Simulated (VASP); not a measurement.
Set up this calculation in VASP 6.6.1, as the native input.

```yaml
Task: single point
Functional: PBE
Potentials_or_basis: VASP PAW PBE potentials, release 64 (Al, Zn, N)
Cutoff: 520 eV
k_mesh: 1 × 1 × 1, shifted
Occupations: fermi-dirac, width 0.01 eV
Spin: no spin polarisation
Dipole_correction: no
Further_INCAR_settings: LREAL = Auto; ALGO = Normal; EDIFF = 1e-06; NBANDS = 87
```

The structure of Al15ZnN15 (a cell with a defect) lies in POSCAR:

```
Al15ZnN15
1.0
    6.2595139100      0.0000000600      0.0000000000
   -3.1297570100      5.4208980300      0.0000000000
    0.0000000000      0.0000000000     10.0348065900
Al Zn N
15 1 15
Direct
    0.3337958194      0.1672138039      0.2504604326
    0.3532790064      0.1434360090      0.7470573481
    0.1729458289      0.3268380958      1.0020882724
    0.3320077054      0.6768505808      0.2502254505
    0.1579991020      0.8718247354      0.5080518448
    0.3493638730      0.6517477288      0.7513876757
    0.1695987354      0.8274935195      0.9975376117
    0.8224738693      0.1663792504      0.2499540950
    0.6257884609      0.3389622812      0.5063517622
    0.8486700313      0.1494936715      0.7503085319
    0.6717271122      0.3296675108      0.9970239994
    0.8297784068      0.6681616090      0.2531329306
    0.6541023488      0.8440389278      0.4995642871
    0.8444853839      0.6523129433      0.7504998659
    0.6737149376      0.8269674019      1.0012347433
    0.1169077949      0.3821056920      0.4811899419
    0.1652971715      0.3342649096      0.1934072154
    0.3371776615      0.1621129885      0.9362841143
    0.2560319316      0.2366910386      0.5925750483
    0.3334473520      0.7225341555      0.4349597534
    0.1612396028      0.8335425174      0.1858237110
    0.3395043836      0.6597213155      0.9402192175
    0.1762126834      0.8020101034      0.6947652590
    0.7770000906      0.1642775696      0.4347443033
    0.6657419038      0.3359803025      0.1855741796
    0.8411087197      0.1618744615      0.9400154268
    0.6947487239      0.3209080762      0.6940690822
    0.8208129425      0.6785967805      0.4450017008
    0.6659307645      0.8328195688      0.1887697568
    0.8369981895      0.6620928728      0.9383975581
    0.6773090866      0.8190832838      0.6890786522
```

These files were run (other wordings do the same):

INCAR

```
ALGO     = Normal         # electronic algorithm
EDIFF    = 1E-6           # SCF threshold, eV
ENCUT    = 520            # plane-wave cutoff, eV
GGA      = PE             # functional
GGA_COMPAT= F            
ISIF     = 2              # what is computed and relaxed
ISMEAR   = -1             # smearing method
LASPH    = T              # aspherical terms in the spheres
LCHARG   = T              # write CHGCAR
LELF     = T              # ELF
LREAL    = Auto         
LVHAR    = T            
LWAVE    = F              # write WAVECAR
NBANDS   = 87             # bands
NELM     = 120            # most SCF steps
PREC     = Accurate       # precision mode
SIGMA    = 0.01           # smearing width, eV
```

KPOINTS

```
Automatic mesh
0
Gamma
  1 1 1
  0.25 0.25 0.25
```

Potentials or basis: VASP PAW PBE potentials, release 64 (Al, Zn, N).

Command:

```sh
$ cat potpaw_PBE.64/Al/POTCAR potpaw_PBE.64/Zn/POTCAR potpaw_PBE.64/N/POTCAR > POTCAR
$ mpirun -np 1 vasp_std > vasp.out
```

It gave:

```json
{"Pressure": "0.9 GPa", "Largest force": "0.421 eV/Å", "Band gap on the k mesh": "1.03 eV"}
```

Caveat: the k points lie up to 0.58 Å⁻¹ apart.

Run time: 7.7 min on 1 thread of Intel(R) Xeon(R) Processor (Emerald Rapids) (shared host), peak memory 0.49 GiB.
